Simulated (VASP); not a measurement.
## MgO (rocksalt type): single point with PBE

MgO (rocksalt type):

```
Mg O
1.0
     0.00000    2.12694    2.12694
     2.12694    0.00000    2.12694
     2.12694    2.12694    0.00000
Mg O
1 1
Direct
  0.00000 0.00000 0.00000
  0.50000 0.50000 0.50000
```

```json
{
  "Program": "VASP 6.6.1",
  "Task": "single point",
  "Functional": "PBE",
  "Potentials or basis": "VASP PAW PBE potentials, release 64 (Mg, O)",
  "Cutoff": "520 eV",
  "k mesh": "15 × 15 × 15",
  "Occupations": "fermi-dirac, width 0.05 eV",
  "Spin": "no spin polarisation",
  "Dipole correction": "no",
  "k mesh for the DOS": "23 × 23 × 23",
  "Occupations for the DOS": "tetrahedron",
  "Further INCAR settings": "ALGO = Normal; EDIFF = 1e-06"
}
```

```json
{
 "Valence electrons inside the program's atomic spheres": "Mg 0.39; O 5.08"
}
```

Levels at points of the mesh, in eV from the valence-band top:
| k point | band 2 | band 3 | band 4 | band 5 | band 6 | band 7 |
| --- | --- | --- | --- | --- | --- | --- |
| (0.00, 0.00, 0.00) | 0.00 | 0.00 | 0.00 | 4.44 | 15.63 | 15.63 |

It took 33 s on 1 thread of Intel Xeon 8481C (shared host), peak memory 0.19 GiB.
